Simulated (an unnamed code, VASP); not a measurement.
One calculation of MgI2, two programs

```
Mg I
1.0
     0.00000    3.75572    3.67723
     3.75572    0.00000    3.67723
     3.75572    3.75572    0.00000
Mg I
1 2
Cartesian
  0.0000 0.0000 0.0000
  1.8779 1.8779 1.8386
  5.6336 5.6336 5.5158
```

Change from the starting cell: uniaxial_z strain -2.1%.

Alike in both runs: task single point; functional HSE06; k mesh 4 × 4 × 4; no spin polarisation.

|  | VASP | unnamed code |
| --- | --- | --- |
| version | VASP 6.6.1 | unnamed code |
| potentials or method | VASP PAW PBE potentials, release 64 (Mg, I) | plane waves, PAW |
| plane-wave cutoff (eV) | 520 | 420 |
| occupations | gaussian, width 0.01 eV | fixed |
| valence electrons in the cell | 16 | 44 |

|  | VASP | unnamed code | unnamed code less VASP |
| --- | --- | --- | --- |
| gap on the k mesh at the Fermi level (eV) | 1.28 | 1.34 | +0.060 |
| pressure (GPa) | 0.1 | 0.2 | +0.13 |
| traceless stress, the component that is largest in VASP (GPa) | 1.36 | 1.36 | +0.004 |

VASP's potentials hold 16 valence electrons a cell and the unnamed code's 44, so a difference there can come from the potentials and not from the codes. The unnamed code's warnings: stress exchange threshold loose, stress scf threshold loose.

Neither program's run includes spin-orbit coupling.
